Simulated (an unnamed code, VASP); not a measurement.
# Two plane-wave programs on Se

```
CELL_PARAMETERS angstrom
-1.62242 1.62242 1.62242
1.62242 -1.62242 1.62242
1.62242 1.62242 -1.62242
ATOMIC_POSITIONS crystal
Se 0.00000 0.00000 0.00000
```

Alike in both runs: task single point; functional PBE; k mesh 20 × 20 × 20; occupations gaussian, width 0.05 eV; no spin polarisation.

```csv
,VASP,unnamed code
version,VASP 6.6.1,unnamed code
potentials or method,"VASP PAW PBE potentials, release 64 (Se)","scalar-relativistic, plane waves, PAW"
plane-wave cutoff (eV),520,420
valence electrons in the cell,6,16
```

```csv
,VASP,unnamed code,unnamed code less VASP
gap on the k mesh at the Fermi level (eV),none,none,-
pressure (GPa),19.2,19.1,-0.09
```

A gap of «none» marks a metal or a gap that the smearing closes. VASP's potentials hold 6 valence electrons a cell and the unnamed code's 16, so a difference there can come from the potentials and not from the codes.

Run times:

|  | VASP | unnamed code |
| --- | --- | --- |
| wall time | not given | 3 s |
| run on | 1 core | 1 thread |
| processor | Intel Xeon Platinum 8488C (Sapphire Rapids) | Arm Neoverse V1 |
| launch command | `mpirun -np 1 vasp_std > vasp.out` | `dft run input.yaml --threads 1 --pin off --max-ram 2560MiB --backend cpu --events-out ev --progress --plain --runs-dir out` |

Each time is that of a single run on a shared host, so it is rough. A time includes anything else that the run computed. The unnamed code was a development build. These times show the scale of the cost.
